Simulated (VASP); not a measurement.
Input of a VASP 6.6.1 run:

INCAR

```
SYSTEM = InSb
ALGO = Normal
DIPOL = 0.5 0.5 0.385
EDIFF = 1E-6
ENCUT = 400
GGA = PE
GGA_COMPAT = .False.
IDIPOL = 3
ISIF = 2
ISMEAR = 0
IVDW = 12
LASPH = .True.
LCHARG = .False.
LDIPOL = .True.
LREAL = .False.
LWAVE = .False.
NBANDS = 26
NELM = 120
NELMDL = -8
PREC = Accurate
SIGMA = 0.05
```

File KPOINTS:

```
k-points
0
Gamma
  6 6 1
  0 0 0
```

File POSCAR:

```
InSb
1.0
    4.6453223757      0.0000000000      0.0000000000
   -2.3226611879      4.0229671861      0.0000000000
    0.0000000000      0.0000000000     19.0491149520
In Sb
2 2
Direct
    0.3333333333      0.6666666667      0.2768925217
    0.0000000000      1.0000000000      0.5327866926
    0.6666666667      0.3333333333      0.2362314476
    0.3333333333      0.6666666667      0.4921256184
```

Potentials or basis: VASP PAW PBE potentials, release 64 (In_d, Sb).

Command:

```sh
$ cat potpaw_PBE.64/In_d/POTCAR potpaw_PBE.64/Sb/POTCAR > POTCAR
$ mpirun -np 1 vasp_std > vasp.out
```

Q: Estimate the largest force.

A: 0.286 eV/Å.

Q: What does it give for the band gap on the k mesh?

A: 0.06 eV.

Q: Estimate the dispersion energy per atom.

A: -0.185 eV.

Forces in eV/Å, atoms in the order of the input:
```
In   0.000  0.000  0.286
In   0.000  0.000 -0.063
Sb   0.000  0.000 -0.014
Sb   0.000  0.000 -0.209
```

Caveat: semilocal functionals underestimate gaps, and a narrow one can read as zero; spin-orbit coupling is left out, which moves the levels of the heavy elements.

The PBE+D3(BJ) single point behind this (4 atoms in its input) needed 71 s of wall time on one MPI rank of Intel Xeon (Emerald Rapids). The host was shared with other jobs, which can slow a run.
